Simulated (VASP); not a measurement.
# BeCd2S3 (P6/mmm) in VASP: further runs, part 2 of 2

VASP 6.6.1. Earlier steps stand in the parts before.

### Step 4. Relaxation of cell and atoms, PBE

This run uses another cell than the first one, of 21.27 Å³/atom.

The input, INCAR:

```
ALGO = Normal
EDIFF = 1E-7
EDIFFG = -0.08
ENCUT = 600
GGA = PE
GGA_COMPAT = F
IBRION = 2
ISIF = 3
ISMEAR = 0
LASPH = T
LCHARG = F
LREAL = F
LWAVE = F
NELM = 120
NELMIN = 4
NSW = 36
PREC = Accurate
SIGMA = 0.15
```

The input, KPOINTS:

```
k-points
0
Gamma
  3 3 2
```

The input, POSCAR:

```
BeCd2S3
1.0
    4.7751728500      0.0000000000      0.0000000000
   -2.3875864300      4.1354210000      0.0000000000
    0.0000000000      0.0000000000      6.4626117900
Be Cd S
1 2 3
Direct
    0.0000000000      0.0000000000      0.0000000000
    0.3333333300      0.6666666700      0.5000000000
    0.6666666700      0.3333333300      0.5000000000
    0.3333333300      0.6666666700      0.0000000000
    0.6666666700      0.3333333300      0.0000000000
    0.0000000000      0.0000000000      0.5000000000
```

Command:

```
cat potpaw_PBE.64/Be/POTCAR potpaw_PBE.64/Cd/POTCAR potpaw_PBE.64/S/POTCAR > POTCAR
mpirun -np 1 vasp_std > vasp.out
```

It took 8.3 min on 1 thread of Intel Xeon (Emerald Rapids), shared host; peak memory 0.31 GiB.

The run converged. Its results:

| Quantity | Value |
| --- | --- |
| Free energy | -17.0420 eV |
| Relaxed volume | 18.61 Å³/atom |
| Relaxed cell | a = 5.067 Å, b = 5.067 Å, c = 5.022 Å, α = 90.00°, β = 90.00°, γ = 120.00° |
| Space group after relaxing (to 0.1 Å) | P6/mmm (No. 191) |
| Pressure after relaxing | -0.1 GPa |
| Band gap on the k mesh | zero (bands 22 and 23 overlap by 1.86 eV) |

Stress tensor (GPa, compression positive):
```
 0.09  0.00  0.00
 0.00  0.09  0.00
 0.00  0.00 -0.60
```

Final structure:
```
CELL_PARAMETERS angstrom
5.06684 0.00000 0.00000
-2.53342 4.38801 0.00000
0.00000 0.00000 5.02156
ATOMIC_POSITIONS crystal
Be 0.00000 0.00000 0.00000
Cd 0.33333 0.66667 0.50000
Cd 0.66667 0.33333 0.50000
S 0.33333 0.66667 0.00000
S 0.66667 0.33333 0.00000
S 0.00000 0.00000 0.50000
```

Levels at points of the mesh, in eV from the Fermi level:
```csv
k point,band 19,band 20,band 21,band 22,band 23,band 24,band 25,band 26
"(0.00, 0.00, 0.00)",-2.64,-2.61,-2.32,-0.74,-0.74,0.23,2.86,2.86
"(0.00, 0.00, 0.50)",-2.53,-2.02,-1.55,-1.55,1.41,1.41,2.13,2.87
```

Caveat: the k points lie up to 0.63 Å⁻¹ apart in the final cell, too coarse for converged energies and pressures of a metal; a cell axis changed by over 15 % at a fixed basis, so the end point is rough.

### Step 5. Single point, PBE

This run uses another cell than the first one, of 23.79 Å³/atom.

The input, INCAR:

```
PREC = Accurate
ENCUT = 600
EDIFF = 1E-6
ISMEAR = 0
SIGMA = 0.15
LREAL = False
LASPH = True
NELM = 120
ALGO = Normal
ISIF = 2
LWAVE = False
LCHARG = False
GGA = PE
NBANDS = 31
GGA_COMPAT = False
```

The input, KPOINTS:

```
regular mesh
0
Gamma
  3 3 2
```

The input, POSCAR:

```
BeCd2S3
1.0
    5.1598404718      0.0000000036      0.0000000000
   -2.5799202391      4.4685529263      0.0000000000
    0.0000000000      0.0000000000      6.1908932766
Be Cd S
1 2 3
Direct
    0.0000000000      0.0000000000      0.5000000000
    0.3333333333      0.6666666667      0.0000000000
    0.6666666667      0.3333333333      0.0000000000
    0.5000000000      0.0000000000      0.5000000000
    0.0000000000      0.5000000000      0.5000000000
    0.5000000000      0.5000000000      0.5000000000
```

Potentials or basis: VASP PAW PBE potentials, release 64 (Be, Cd, S).

Command:

```
cat potpaw_PBE.64/Be/POTCAR potpaw_PBE.64/Cd/POTCAR potpaw_PBE.64/S/POTCAR > POTCAR
mpirun -np 1 vasp_std > vasp.out
```

OUTCAR:

```text
PREC = Accurate
   ENCUT = 600
   EDIFF = 1E-6
   ISMEAR = 0
   LREAL = False
   LASPH = True
   NELM = 120
   ISIF = 2
   GGA = PE

 ion  position               nearest neighbor table
   1  0.000  0.000  0.500-   6 2.58   6 2.58   4 2.58   4 2.58   5 2.58   5 2.58
   2  0.333  0.667  0.000-   3 2.98   3 2.98   3 2.98
   3  0.667  0.333  0.000-   2 2.98   2 2.98   2 2.98
   4  0.500  0.000  0.500-   5 2.58   5 2.58   1 2.58   1 2.58   6 2.58   6 2.58
[... 393 lines left out ...]
  -------------------------------------------------------------------------------------
  Total       -0.2349966     -0.2349966     -0.0898025      0.0000000     -0.0000000      0.0000000
  in kB       -2.6376411     -2.6376411     -1.0079586      0.0000000     -0.0000000      0.0000000
  external PRESSURE =      -2.0944136 kB  Pullay stress =       0.0000000 kB

 VOLUME and BASIS-vectors are now :
 -----------------------------------------------------------------------------
  energy-cutoff  :      600.00
  volume of cell :      142.74
      direct lattice vectors                 reciprocal lattice vectors
     5.159840472  0.000000004  0.000000000     0.193804441  0.111893047  0.000000000
    -2.579920239  4.468552926  0.000000000    -0.000000000  0.223786093  0.000000000
     0.000000000  0.000000000  6.190893277     0.000000000  0.000000000  0.161527579

 POSITION                                       TOTAL-FORCE (eV/Angst)
 -----------------------------------------------------------------------------------
      0.00000      0.00000      3.09545        -0.000000      0.000000      0.000000
     -0.00000      2.97904      0.00000        -0.000000     -0.000000      0.000000
      2.57992      1.48952      0.00000         0.000000      0.000000      0.000000
      2.57992      0.00000      3.09545         0.000000      0.000000      0.000000
     -1.28996      2.23428      3.09545        -0.000000      0.000000      0.000000
      1.28996      2.23428      3.09545        -0.000000      0.000000      0.000000
 -----------------------------------------------------------------------------------
    total drift:                               -0.000000      0.000000      0.000000

  FREE ENERGIE OF THE ION-ELECTRON SYSTEM (eV)
  ---------------------------------------------------
  free  energy   TOTEN  =       -13.5687648358 eV

  energy  without entropy=      -13.5104609536  energy(sigma->0) =      -13.53961289
```

stdout:

```text
POSCAR found type information on POSCAR BeCdS
 POSCAR found :  3 types and       6 ions
 scaLAPACK will be used
 LDA part: xc-table for (Slater+PW92), standard interpolation
 POSCAR, INCAR and KPOINTS ok, starting setup
 FFT: planning ... GRIDC
 FFT: planning ... GRID_SOFT
 FFT: planning ... GRID
 WAVECAR not read
 entering main loop
```

Run time: 44 s. Hardware: 1 thread of Intel Xeon 8481C, shared host; peak memory 0.29 GiB.

Results:

```
Free energy            : -13.5688 eV
Pressure               : -0.2 GPa
Band gap on the k mesh : zero (bands 22 and 23 overlap by 2.55 eV)
```

Caveat: the k points lie up to 0.51 Å⁻¹ apart, too coarse for converged energies and pressures of a metal.

### Step 6. Single point, PBE

This run uses another cell than the first one, of 23.97 Å³/atom.

The input, INCAR:

```
  PREC = Accurate
  ENCUT = 600
  EDIFF = 1E-6
  ISMEAR = 0
  SIGMA = 0.15
  LREAL = F
  LASPH = T
  NELM = 120
  ALGO = Normal
  ISIF = 2
  LWAVE = F
  LCHARG = F
  GGA = PE
  NBANDS = 31
  GGA_COMPAT = F
```

The input, KPOINTS:

```
Automatic mesh
0
Gamma
  2 2 3
```

The input, POSCAR:

```
BeCd2S3
1.0
    6.6370373227      0.0000000000      0.0000000000
   -3.3185186614      5.7478429273      0.0000000000
    0.0000000000      0.0000000000      3.7694378278
Be Cd S
1 2 3
Direct
    0.0000000000      0.0000000000      0.5000000000
    0.3333333333      0.6666666667      0.5000000000
    0.6666666667      0.3333333333      0.5000000000
    0.0000000000      0.5000000000      0.0000000000
    0.5000000000      0.0000000000      0.0000000000
    0.5000000000      0.5000000000      0.0000000000
```

Potentials or basis: VASP PAW PBE potentials, release 64 (Be, Cd, S).

Command:

```
cat potpaw_PBE.64/Be/POTCAR potpaw_PBE.64/Cd/POTCAR potpaw_PBE.64/S/POTCAR > POTCAR
mpirun -np 1 vasp_std > vasp.out
```

It took 32 s on 1 thread of Intel Xeon 8481C, shared host; peak memory 0.28 GiB.

The run converged. Its results:

* Free energy: -13.7466 eV
* Pressure: 0.4 GPa
* Band gap on the k mesh: zero (bands 22 and 23 overlap by 0.30 eV)

Stress tensor (GPa, compression positive):
```
0.51 0.00 0.00
0.00 0.51 0.00
0.00 0.00 0.19
```

Levels at points of the mesh, in eV from the Fermi level:
| k point | band 19 | band 20 | band 21 | band 22 | band 23 | band 24 | band 25 | band 26 |
| --- | --- | --- | --- | --- | --- | --- | --- | --- |
| (0.00, 0.00, 0.00) | -0.37 | -0.37 | -0.28 | -0.28 | -0.18 | 0.85 | 3.56 | 3.56 |
| (0.50, 0.00, 0.00) | -1.79 | -1.18 | -0.38 | -0.19 | -0.02 | 1.46 | 3.03 | 3.28 |

Caveat: the k points lie up to 0.56 Å⁻¹ apart; semilocal functionals underestimate gaps, and a narrow one can read as zero.

### Step 7. Overview

```tsv
task	cell	k mesh	gap on the mesh (eV)	pressure (GPa)	relaxed volume (Å³/atom)
relaxation of cell and atoms	relaxed from a = 6.239, b = 6.239, c = 3.623 Å, angles 90.0, 90.0, 120.0°, 6 atoms, atomic positions A	2 × 2 × 3	none	0.0	24.05
single point	a = 6.778, b = 6.778, c = 3.649 Å, angles 90.0, 90.0, 120.0°, 6 atoms, atomic positions A	3 × 3 × 3	none	0.4	-
relaxation of cell and atoms	relaxed from a = 4.775, b = 4.775, c = 6.463 Å, angles 90.0, 90.0, 120.0°, 6 atoms, atomic positions B	3 × 3 × 2	none	-0.1	18.61
single point	a = 5.160, b = 5.160, c = 6.191 Å, angles 90.0, 90.0, 120.0°, 6 atoms, atomic positions C	3 × 3 × 2	none	-0.2	-
single point	a = 6.637, b = 6.637, c = 3.769 Å, angles 90.0, 90.0, 120.0°, 6 atoms, atomic positions A	2 × 2 × 3	none	0.4	-
```

Alike in all rows: level PBE; potentials or basis VASP PAW PBE potentials, release 64 (Be, Cd, S); no spin polarisation; cutoff (eV) 600; smearing gaussian 0.15 eV.

Caveats: all runs use coarse meshes; semilocal functionals underestimate gaps, and a narrow one can read as zero (at least some runs); the volume moved by over 15 % at a fixed basis, so the end points are rough (at least some runs); a cell axis changed by over 15 % at a fixed basis, so the end point is rough (at least some runs).

Absolute energies hang on the potentials; compare differences alone.
